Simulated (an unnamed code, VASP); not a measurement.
# One calculation of TiSnTe3, two programs

Contents of INCAR:

```
SYSTEM = TiSnTe3
PREC = Accurate ; ENCUT = 600
EDIFF = 1E-6 ; ISMEAR = 0
SIGMA = 0.1 ; LREAL = .False.
LASPH = .True. ; NELM = 80
ALGO = Normal ; ISIF = 3
LWAVE = .False. ; LCHARG = .False.
GGA = PE ; IBRION = 2
NSW = 90 ; EDIFFG = -0.04
```

The input KPOINTS:

```
regular mesh
0
Gamma
  4 4 2
  0 0 0
```

POSCAR

```
TiSnTe3
1.0
    4.1566927000      0.0000000000      0.0000000000
    0.0000000000      4.1566927000      0.0000000000
    0.0000000000      0.0000000000      8.9201128100
Ti Sn Te
1 1 3
Direct
    0.0000000000      0.0000000000      0.0000000000
    0.0000000000      0.0000000000      0.5000000000
    0.0000000000      0.0000000000      0.7610120300
    0.0000000000      0.0000000000      0.2389879700
    0.5000000000      0.5000000000      0.5000000000
```

Input for the unnamed code:

```yaml
crystal:
  lattice:
    - [4.1566927, 0.0, 0.0]
    - [0.0, 4.1566927, 0.0]
    - [0.0, 0.0, 8.92011281]
  atoms:
    - { symbol: Ti, position: [0.0, 0.0, 0.0] }
    - { symbol: Sn, position: [0.0, 0.0, 0.5] }
    - { symbol: Te, position: [0.0, 0.0, 0.76101203] }
    - { symbol: Te, position: [0.0, 0.0, 0.23898797] }
    - { symbol: Te, position: [0.5, 0.5, 0.5] }
basis:
  ecutwfc: 420
kpoints:
  mp_grid: { grid: [4, 4, 2] }
hamiltonian:
  xc: pbe
scf:
  occupations: { method: gaussian, width: 0.1 }
  lower_state_search: "off"
output:
  forces: true
  stress: true
  eigenvalues: true
relax:
  adjacent_minimum: "off"
  f_tol: 0.04
  max_steps: 70
  cell: { stress_tol: 0.4 }
```

Alike in both runs: task relaxation of cell and atoms; functional PBE; k mesh 4 × 4 × 2; occupations gaussian, width 0.1 eV; no spin polarisation.

|  | VASP | unnamed code |
| --- | --- | --- |
| version | VASP 6.6.1 | unnamed code |
| potentials or method | VASP PAW PBE potentials, release 64 (Ti_sv, Sn_d, Te), cutoff 600 eV | scalar-relativistic, plane waves, PAW |
| valence electrons in the cell | 44 | 74 |

The unnamed code gave:

```
gap on the k mesh at the Fermi level, each at its own relaxed structure (eV) : none
relaxed volume (Å³/atom)                                                     : 40.53
relaxed cell length with the largest relative difference (Å)                 : 11.549
```

Task: Which values does VASP return?

Result: gap on the k mesh at the Fermi level, each at its own relaxed structure (eV): none; relaxed volume (Å³/atom): 40.38; relaxed cell length with the largest relative difference (Å): 11.509.

A gap of «none» marks a metal or a gap that the smearing closes. VASP's potentials hold 44 valence electrons a cell and the unnamed code's 74, so a difference there can come from the potentials and not from the codes.

The k mesh is coarse, so the values compare programs but aren't converged. Neither program's run includes spin-orbit coupling. Noted on VASP's run: the volume moved by over 15 %.

Time and hardware:

|  | unnamed code | VASP |
| --- | --- | --- |
| wall time | 69 s | not given |
| run on | 1 thread | 1 core |
| processor | Arm Neoverse V2 | Intel Xeon Platinum 8488C (Sapphire Rapids) |
| launch command | `dft run input.yaml --threads 1 --pin off --max-ram 2560MiB --backend cpu --events-out ev --progress --plain --runs-dir out` | `mpirun -np 1 vasp_std > vasp.out` |

Each time is that of a single run on a host shared with other jobs, which can slow it. The unnamed code's time covers its whole relaxation, of 12 steps. The unnamed code was a development build.
